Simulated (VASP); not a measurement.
Set up this calculation in VASP 6.6.1, as the native input.

| Quantity | Value |
| --- | --- |
| Task | single point |
| Functional | r2SCAN |
| Dispersion | D3(BJ) |
| Potentials or basis | VASP PAW PBE potentials, release 64 (O, H, C) |
| Cutoff | 580 eV |
| k mesh | 1 × 1 × 1 |
| Occupations | fermi-dirac, width 0.02 eV |
| Spin | no spin polarisation |
| Dipole correction | no |
| Further INCAR settings | LREAL = Auto; ALGO = Normal; EDIFF = 1e-06; NBANDS = 69 |

System: H22CO11.

```
O H C
1.0
     6.87464    0.00000    0.00000
     0.00000    6.87464    0.00000
     0.00000    0.00000    6.87464
O H C
11 22 1
Direct
  0.45066 0.14823 0.33963
  0.09935 0.44216 0.56903
  0.85684 0.71914 0.72527
  0.76125 0.00397 0.17106
  0.42652 0.81777 0.04460
  0.63973 0.51588 0.31237
  0.25649 0.73269 0.42823
  0.96755 0.67237 0.14908
  0.94516 0.29330 0.95442
  0.16728 0.99631 0.77457
  0.54433 0.34466 0.87906
  0.37618 0.22483 0.24791
  0.56368 0.23753 0.36057
  0.05634 0.30912 0.59906
  0.99148 0.51687 0.62693
  0.74877 0.80221 0.67615
  0.97061 0.80471 0.72837
  0.63999 0.04055 0.25127
  0.83143 0.11697 0.11356
  0.51456 0.89973 0.10702
  0.34941 0.78228 0.15927
  0.77802 0.55676 0.29652
  0.59129 0.59042 0.19457
  0.22209 0.83967 0.49560
  0.27679 0.61590 0.50468
  0.89528 0.78836 0.16111
  0.04118 0.68699 0.26953
  0.03779 0.38565 0.99167
  0.81565 0.33859 0.97241
  0.27217 0.92362 0.85351
  0.06121 0.04360 0.85597
  0.48067 0.57199 0.72087
  0.47554 0.31420 0.59992
  0.49658 0.41217 0.71992
```

The input as run:

POSCAR

```
H22CO11
1.0
    6.8746390000      0.0000000000      0.0000000000
    0.0000000000      6.8746390000      0.0000000000
    0.0000000000      0.0000000000      6.8746390000
O H C
11 22 1
Direct
    0.4506563908      0.1482259650      0.3396251061
    0.0993506714      0.4421613993      0.5690335158
    0.8568449922      0.7191359430      0.7252744471
    0.7612472451      0.0039711176      0.1710635278
    0.4265242146      0.8177738497      0.0445987055
    0.6397281370      0.5158816339      0.3123654929
    0.2564934682      0.7326930185      0.4282261221
   -0.0324526131      0.6723698510      0.1490841919
    0.9451550838      0.2932954007      0.9544210249
    0.1672815111     -0.0036947395      0.7745715811
    0.5443340370      0.3446580977      0.8790570676
    0.3761797529      0.2248263509      0.2479111994
    0.5636805074      0.2375251995      0.3605716606
    0.0563375037      0.3091216862      0.5990569105
   -0.0085240840      0.5168707768      0.6269274648
    0.7487665898      0.8022093960      0.6761518678
    0.9706109659      0.8047113456      0.7283727916
    0.6399899689      0.0405548568      0.2512713758
    0.8314327487      0.1169661418      0.1135623267
    0.5145579281      0.8997272439      0.1070165284
    0.3494147111      0.7822810769      0.1592665448
    0.7780190349      0.5567565075      0.2965246611
    0.5912892299      0.5904164568      0.1945702167
    0.2220916618      0.8396659083      0.4956042055
    0.2767854428      0.6159014313      0.5046810458
   -0.1047182259      0.7883613961      0.1611139145
    0.0411803442      0.6869888004      0.2695268799
    1.0377854023      0.3856493410      0.9916738901
    0.8156501018      0.3385923246      0.9724146970
    0.2721742916     -0.0763821926      0.8535139081
    0.0612104868      0.0435950164      0.8559722191
    0.4806652393      0.5719863981      0.7208669430
    0.4755449704      0.3141983164      0.5999151374
    0.4965788022      0.4121670971      0.7199214388
```

INCAR.step1

```
SYSTEM = H22CO11
  PREC = Accurate
  ENCUT = 580
  ISMEAR = -1
  SIGMA = 0.02
  LREAL = Auto
  LASPH = .TRUE.
  NELM = 120
  NBANDS = 69
  GGA = PE
  ALGO = Normal
  EDIFF = 1E-5
  LWAVE = .TRUE.
  LCHARG = .FALSE.
  GGA_COMPAT = .FALSE.
```

INCAR.step2

```
SYSTEM = H22CO11
  PREC = Accurate
  ENCUT = 580
  EDIFF = 1E-6
  ISMEAR = -1
  SIGMA = 0.02
  LREAL = Auto
  LASPH = .TRUE.
  NELM = 120
  ALGO = Normal
  ISIF = 2
  LWAVE = .FALSE.
  LCHARG = .TRUE.
  METAGGA = R2SCAN
  LMIXTAU = .TRUE.
  IVDW = 12
  VDW_S6 = 1.0
  VDW_S8 = 0.78981345
  VDW_A1 = 0.49484001
  VDW_A2 = 5.73083694
  LELF = .TRUE.
  LVHAR = .TRUE.
  NBANDS = 69
  ISTART = 1
  GGA_COMPAT = .FALSE.
```

KPOINTS

```
regular mesh
0
G
  1 1 1
  0 0 0
```

Potentials or basis: VASP PAW PBE potentials, release 64 (O, H, C).

Run with:

```bash
$ cat potpaw_PBE.64/O/POTCAR potpaw_PBE.64/H/POTCAR potpaw_PBE.64/C/POTCAR > POTCAR
$ cp INCAR.step1 INCAR
$ mpirun -np 1 vasp_gam > vasp.out
$ cp INCAR.step2 INCAR
$ mpirun -np 1 vasp_gam > vasp.out
```

Results of the run:

The pressure is 0.1 GPa, the largest force is 4.464 eV/Å and the band gap on the k mesh is 4.06 eV. The dispersion energy per atom is -0.019 eV.

Caveat: the k points lie up to 0.91 Å⁻¹ apart; the PAW data sets were made with another functional, which shifts forces and pressure a little.

Wall time 3.6 min on 1 thread of Intel(R) Xeon(R) Processor (Emerald Rapids), on a shared host, peak memory 0.45 GiB.
